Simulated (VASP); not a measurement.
# MgO in VASP: further runs, part 2 of 2

VASP 6.6.1.

### Step 3. Single point, PBE (the part above a cut slid along it)

INCAR reads:

```
SYSTEM = MgO
ALGO = Normal ; EDIFF = 1E-7
ENCUT = 520 ; GGA = PE
ISIF = 2 ; ISMEAR = 0
LASPH = .True. ; LCHARG = .False.
LREAL = .False. ; LWAVE = .False.
NBANDS = 36 ; NELM = 100
PREC = Accurate ; SIGMA = 0.05
```

KPOINTS reads:

```
k-points
0
Gamma
  7 7 2
  0 0 0
```

POSCAR reads:

```
MgO
1.0
   -3.5213164963      0.0000000000      0.0000000000
   -1.7606582481     -3.0495495406      0.0000000000
   -0.5868860827     -0.5082582568     12.7181472718
Mg O
6 6
Direct
    0.6597208333      0.6527750000      0.0833500000
    0.6319430556      0.5972194444      0.4166833333
    0.6041652778      0.5416638889      0.7500166667
    0.2569430556      0.1805527778      0.9166833333
    0.3124986111      0.2916638889      0.2500166667
    0.2847208333      0.2361083333      0.5833500000
    0.5902763889      0.5138861111      0.9166833333
    0.6458319444      0.6249972222      0.2500166667
    0.6180541667      0.5694416667      0.5833500000
    0.3263875000      0.3194416667      0.0833500000
    0.2986097222      0.2638861111      0.4166833333
    0.2708319444      0.2083305556      0.7500166667
```

Potentials or basis: VASP PAW PBE potentials, release 64 (Mg, O).

Started as:

```
$ cat potpaw_PBE.64/Mg/POTCAR potpaw_PBE.64/O/POTCAR > POTCAR
$ mpirun -np 1 vasp_std > vasp.out
```

OUTCAR:

```text
SYSTEM = MgO
   EDIFF = 1E-7
   ENCUT = 520
   GGA = PE
   ISIF = 2
   ISMEAR = 0
   LASPH = .True.
   LREAL = .False.
   NELM = 100
   PREC = Accurate

 ion  position               nearest neighbor table
   1  0.660  0.653  0.083-  10 2.03  10 2.03  10 2.03   8 2.12   7 2.26   4 2.68   4 2.86   5 2.94
                             5 2.94   5 2.94   4 3.51
   2  0.632  0.597  0.417-  11 2.03  11 2.03  11 2.03   8 2.12   9 2.12   5 2.94   5 2.94   5 2.94
                             6 2.94   6 2.94   6 2.94
   3  0.604  0.542  0.750-  12 2.03  12 2.03  12 2.03   7 2.12   9 2.12   4 2.94   4 2.94   4 2.94
                             6 2.94   6 2.94   6 2.94
   4  0.257  0.181  0.917-   7 2.03   7 2.03   7 2.03  12 2.12  10 2.26   1 2.68   1 2.86   3 2.94
                             3 2.94   3 2.94   1 3.51
   5  0.312  0.292  0.250-   8 2.03   8 2.03   8 2.03  11 2.12  10 2.12   2 2.94   2 2.94   2 2.94
                             1 2.94   1 2.94   1 2.94
   6  0.285  0.236  0.583-   9 2.03   9 2.03   9 2.03  12 2.12  11 2.12   2 2.94   3 2.94   3 2.94
                             2 2.94   2 2.94   3 2.94
   7  0.590  0.514  0.917-   4 2.03   4 2.03   4 2.03   3 2.12   1 2.26
[... 1161 lines left out ...]

------------------------ aborting loop because EDIFF is reached ----------------------------------------

  FORCE on cell =-STRESS in cart. coord.  units (eV):
  Direction    XX          YY          ZZ          XY          YZ          ZX
  --------------------------------------------------------------------------------------
  -------------------------------------------------------------------------------------
  Total       -1.1710767     -1.5914144      1.9008924     -0.7532626      3.1611172      3.6769911
  in kB      -13.7382467    -18.6693531     22.2999302     -8.8367461     37.0840004     43.1358697
  external PRESSURE =      -3.3692232 kB  Pullay stress =       0.0000000 kB

 VOLUME and BASIS-vectors are now :
 -----------------------------------------------------------------------------
  energy-cutoff  :      520.00
  volume of cell :      136.57
      direct lattice vectors                 reciprocal lattice vectors
    -3.521316496  0.000000000  0.000000000    -0.283984697  0.163958642 -0.006552317
    -1.760658248 -3.049549541  0.000000000     0.000000000 -0.327917283 -0.013104634
    -0.586886083 -0.508258257 12.718147272     0.000000000  0.000000000  0.078627805

 POSITION                                       TOTAL-FORCE (eV/Angst)
 -----------------------------------------------------------------------------------
     -3.52132     -2.03303      1.06006         0.272188      0.607339      0.618291
     -3.52132     -2.03303      5.29944         0.001221      0.000555      0.001390
     -3.52132     -2.03303      9.53882        -0.041037     -0.027546     -0.027000
     -1.76066     -1.01652     11.65851        -0.272188     -0.607339     -0.618291
     -1.76066     -1.01652      3.17975         0.041037      0.027546      0.027000
     -1.76066     -1.01652      7.41913        -0.001221     -0.000555     -0.001390
     -3.52132     -2.03303     11.65851        -1.245564     -0.769413     -0.477709
     -3.52132     -2.03303      3.17975         0.030512      0.011580     -0.006017
     -3.52132     -2.03303      7.41913         0.000524      0.000653     -0.001009
     -1.76066     -1.01652      1.06006         1.245564      0.769413      0.477709
     -1.76066     -1.01652      5.29944        -0.000524     -0.000653      0.001009
     -1.76066     -1.01652      9.53882        -0.030512     -0.011580      0.006017
 -----------------------------------------------------------------------------------
    total drift:                               -0.000029      0.000058     -0.000003

  FREE ENERGIE OF THE ION-ELECTRON SYSTEM (eV)
  ---------------------------------------------------
  free  energy   TOTEN  =       -70.1116415051 eV

  energy  without entropy=      -70.1116415051  energy(sigma->0) =      -70.11164151
```

OSZICAR:

```text
N       E                     dE             d eps       ncg     rms          rms(c)
DAV:   1     0.254530546798E+03    0.25453E+03   -0.22872E+04  3600   0.119E+03
DAV:   2    -0.614725416036E+02   -0.31600E+03   -0.30081E+03  4644   0.260E+02
DAV:   3    -0.819876308309E+02   -0.20515E+02   -0.20406E+02  4464   0.699E+01
DAV:   4    -0.821478790332E+02   -0.16025E+00   -0.16012E+00  4352   0.704E+00
DAV:   5    -0.821491590232E+02   -0.12800E-02   -0.12798E-02  4352   0.620E-01    0.194E+01
DAV:   6    -0.703164940358E+02    0.11833E+02   -0.47462E+01  4160   0.333E+01    0.643E+00
DAV:   7    -0.701773065924E+02    0.13919E+00   -0.80191E-01  3912   0.484E+00    0.389E+00
DAV:   8    -0.701149258365E+02    0.62381E-01   -0.32639E-01  4136   0.445E+00    0.747E-01
DAV:   9    -0.701084056445E+02    0.65202E-02   -0.34958E-02  4504   0.994E-01    0.209E-01
DAV:  10    -0.701118303860E+02   -0.34247E-02   -0.59278E-03  3932   0.365E-01    0.152E-01
DAV:  11    -0.701116021888E+02    0.22820E-03   -0.90492E-04  4428   0.178E-01    0.372E-02
DAV:  12    -0.701116300371E+02   -0.27848E-04   -0.11735E-04  4072   0.666E-02    0.178E-02
DAV:  13    -0.701116409065E+02   -0.10869E-04   -0.12009E-05  4136   0.217E-02    0.926E-03
DAV:  14    -0.701116414361E+02   -0.52955E-06   -0.10304E-05  4152   0.175E-02    0.252E-03
DAV:  15    -0.701116415051E+02   -0.69034E-07   -0.64016E-07  4500   0.559E-03
   1 F= -.70111642E+02 E0= -.70111642E+02  d E =-.119123E-15
```

It took 10 min on 1 thread of Intel Xeon 8259CL, shared host; peak memory 0.33 GiB.

Results:

| Property | Result |
| --- | --- |
| Free energy | -70.1116 eV |
| Pressure | -0.3 GPa |
| Largest force | 1.540 eV/Å |
| Band gap on the k mesh | 2.76 eV |

Forces on the atoms (eV/Å):
```
Mg   0.272  0.607  0.618
Mg   0.001  0.001  0.001
Mg  -0.041 -0.028 -0.027
Mg  -0.272 -0.607 -0.618
Mg   0.041  0.028  0.027
Mg  -0.001 -0.001 -0.001
O   -1.246 -0.769 -0.478
O    0.031  0.012 -0.006
O    0.001  0.001 -0.001
O    1.246  0.769  0.478
O   -0.001 -0.001  0.001
O   -0.031 -0.012  0.006
```

Levels at points of the mesh, in eV from the valence-band top:
| k point | band 20 | band 21 | band 22 | band 23 | band 24 | band 25 | band 26 | band 27 | band 28 | band 29 |
| --- | --- | --- | --- | --- | --- | --- | --- | --- | --- | --- |
| (0.00, 0.00, 0.00) | -1.21 | -1.21 | -1.13 | -1.01 | 0.00 | 2.76 | 4.37 | 4.65 | 7.05 | 7.19 |
| (0.00, 0.00, 0.50) | -1.24 | -1.14 | -1.10 | -0.81 | -0.28 | 3.17 | 3.52 | 5.70 | 5.92 | 8.26 |

Caveat: the cell differs from its parent crystal (the part above a cut slid along it); forces of over 1 eV/Å act on the atoms, so gaps and moduli don't describe the material at rest. A k mesh can miss the band edges.

### Step 4. Single point, PBE (the part above a cut slid along it)

INCAR reads:

```
SYSTEM = MgO
  ALGO = Normal
  EDIFF = 1E-7
  ENCUT = 520
  GGA = PE
  ISIF = 2
  ISMEAR = 0
  LASPH = .TRUE.
  LCHARG = .FALSE.
  LREAL = .FALSE.
  LWAVE = .FALSE.
  NBANDS = 36
  NELM = 80
  PREC = Accurate
  SIGMA = 0.05
```

KPOINTS reads:

```
k-points
0
G
  7 7 2
  0 0 0
```

POSCAR reads:

```
MgO
1.0
   -3.5213164963      0.0000000000      0.0000000000
   -1.7606582481     -3.0495495406      0.0000000000
   -0.8803291241     -0.5082582568     12.7181472718
Mg O
6 6
Direct
    0.6527750000      0.6527750000      0.0833500000
    0.5972194444      0.5972194444      0.4166833333
    0.5416638889      0.5416638889      0.7500166667
    0.1805527778      0.1805527778      0.9166833333
    0.2916638889      0.2916638889      0.2500166667
    0.2361083333      0.2361083333      0.5833500000
    0.5138861111      0.5138861111      0.9166833333
    0.6249972222      0.6249972222      0.2500166667
    0.5694416667      0.5694416667      0.5833500000
    0.3194416667      0.3194416667      0.0833500000
    0.2638861111      0.2638861111      0.4166833333
    0.2083305556      0.2083305556      0.7500166667
```

Started as:

```
$ cat potpaw_PBE.64/Mg/POTCAR potpaw_PBE.64/O/POTCAR > POTCAR
$ mpirun -np 1 vasp_std > vasp.out
```

It took 1.7 min on 1 thread of AMD EPYC 9R45 (Zen 5), shared host; peak memory 0.29 GiB.

It converged, with:

| Property | Result |
| --- | --- |
| Free energy | -69.5661 eV |
| Pressure | 0.0 GPa |
| Largest force | 2.129 eV/Å |
| Band gap on the k mesh | 2.37 eV |

Forces on the atoms (eV/Å):
```
Mg   0.379  0.219  0.895
Mg   0.001  0.001  0.003
Mg  -0.053 -0.030 -0.048
Mg  -0.379 -0.219 -0.895
Mg   0.053  0.030  0.048
Mg  -0.001 -0.001 -0.003
O   -1.592 -0.919 -1.075
O    0.039  0.022 -0.010
O    0.001  0.000 -0.002
O    1.592  0.919  1.075
O   -0.001  0.000  0.002
O   -0.039 -0.022  0.010
```

Stress tensor (GPa, compression positive):
```
-2.84 -0.98  5.59
-0.98 -1.70  3.23
 5.59  3.23  4.56
```

Levels at points of the mesh, in eV from the valence-band top:
```tsv
k point	band 20	band 21	band 22	band 23	band 24	band 25	band 26	band 27	band 28	band 29
(0.00, 0.00, 0.00)	-1.41	-1.37	-1.34	-1.26	0.00	2.37	4.00	4.43	6.72	6.90
(0.00, 0.00, 0.50)	-1.51	-1.34	-1.28	-1.03	-0.24	2.70	3.33	5.34	5.66	7.99
```

Caveat: the cell differs from its parent crystal (the part above a cut slid along it); the stress differs along the axes, from -3 to 5 GPa; forces of over 1 eV/Å act on the atoms, so gaps and moduli don't describe the material at rest. A k mesh can miss the band edges.

### Step 5. Single point, PBE (the part above a cut slid along it)

INCAR reads:

```
  PREC = Accurate
  ENCUT = 520
  EDIFF = 1E-7
  ISMEAR = 0
  SIGMA = 0.05
  LREAL = F
  LASPH = T
  NELM = 80
  ALGO = Normal
  ISIF = 2
  LWAVE = F
  LCHARG = F
  GGA = PE
  NBANDS = 36
```

KPOINTS reads:

```
Automatic mesh
0
Gamma
  7 7 2
```

POSCAR reads:

```
MgO
1.0
   -3.5213164963      0.0000000000      0.0000000000
   -1.7606582481     -3.0495495406      0.0000000000
   -1.3204936861     -0.7623873852     12.7181472718
Mg O
6 6
Direct
    0.6458291667      0.6458291667      0.0833500000
    0.5624958333      0.5624958333      0.4166833333
    0.4791625000      0.4791625000      0.7500166667
    0.1041625000      0.1041625000      0.9166833333
    0.2708291667      0.2708291667      0.2500166667
    0.1874958333      0.1874958333      0.5833500000
    0.4374958333      0.4374958333      0.9166833333
    0.6041625000      0.6041625000      0.2500166667
    0.5208291667      0.5208291667      0.5833500000
    0.3124958333      0.3124958333      0.0833500000
    0.2291625000      0.2291625000      0.4166833333
    0.1458291667      0.1458291667      0.7500166667
```

Started as:

```
$ cat potpaw_PBE.64/Mg/POTCAR potpaw_PBE.64/O/POTCAR > POTCAR
$ mpirun -np 1 vasp_std > vasp.out
```

Wall time 1.8 min (1 thread of AMD EPYC 9R45 (Zen 5), shared host); peak memory 0.29 GiB.

It converged, with:

* Free energy: -68.4351 eV
* Pressure: 1.0 GPa
* Largest force: 3.226 eV/Å
* Band gap on the k mesh: 1.44 eV

Forces on the atoms (eV/Å):
```
Mg   0.061  0.035  1.475
Mg   0.001  0.001  0.005
Mg  -0.045 -0.026 -0.095
Mg  -0.061 -0.035 -1.475
Mg   0.045  0.026  0.095
Mg  -0.001 -0.001 -0.005
O   -1.412 -0.815 -2.783
O    0.040  0.023 -0.020
O    0.001  0.000 -0.004
O    1.412  0.815  2.783
O   -0.001  0.000  0.004
O   -0.040 -0.023  0.020
```

Stress tensor (GPa, compression positive):
```
-4.48 -1.28  4.31
-1.28 -2.99  2.49
 4.31  2.49 10.58
```

Levels at points of the mesh, in eV from the valence-band top:
| k point | band 21 | band 22 | band 23 | band 24 | band 25 | band 26 | band 27 | band 28 |
| --- | --- | --- | --- | --- | --- | --- | --- | --- |
| (0.00, 0.00, 0.00) | -1.68 | -1.67 | -1.63 | 0.00 | 1.44 | 3.36 | 4.04 | 6.15 |
| (0.00, 0.00, 0.50) | -1.65 | -1.58 | -1.41 | -0.21 | 1.63 | 3.00 | 4.72 | 5.18 |

Caveat: the cell differs from its parent crystal (the part above a cut slid along it); the stress differs along the axes, from -4 to 11 GPa; forces of over 1 eV/Å act on the atoms, so gaps and moduli don't describe the material at rest.

### Step 6. Summary

| cell | gap on the mesh (eV) | pressure (GPa) | largest force (eV/Å) |
| --- | --- | --- | --- |
| a = 3.521, b = 3.521, c = 13.219 Å, angles 75.2, 77.8, 60.0°, 12 atoms | 2.76 | -0.1 | 3.41 |
| a = 3.521, b = 3.521, c = 12.742 Å, angles 86.7, 87.4, 60.0°, 12 atoms | 2.76 | -0.3 | 1.54 |
| a = 3.521, b = 3.521, c = 12.759 Å, angles 86.0, 86.0, 60.0°, 12 atoms | 2.37 | 0.0 | 2.13 |
| a = 3.521, b = 3.521, c = 12.809 Å, angles 84.1, 84.1, 60.0°, 12 atoms | 1.44 | 1.0 | 3.23 |

Alike in all rows: task single point; level PBE; potentials or basis VASP PAW PBE potentials, release 64 (Mg, O); no spin polarisation; k mesh 7 × 7 × 2; cutoff (eV) 520; smearing gaussian 0.05 eV.

Caveats: forces of over 1 eV/Å act on the atoms, so gaps and moduli don't describe the material at rest; the stress differs along the axes, from -4 to 7 GPa (at least some runs); the stress differs along the axes, from -3 to 5 GPa (at least some runs); the stress differs along the axes, from -4 to 11 GPa (at least some runs).

Absolute energies hang on the potentials; compare differences alone.
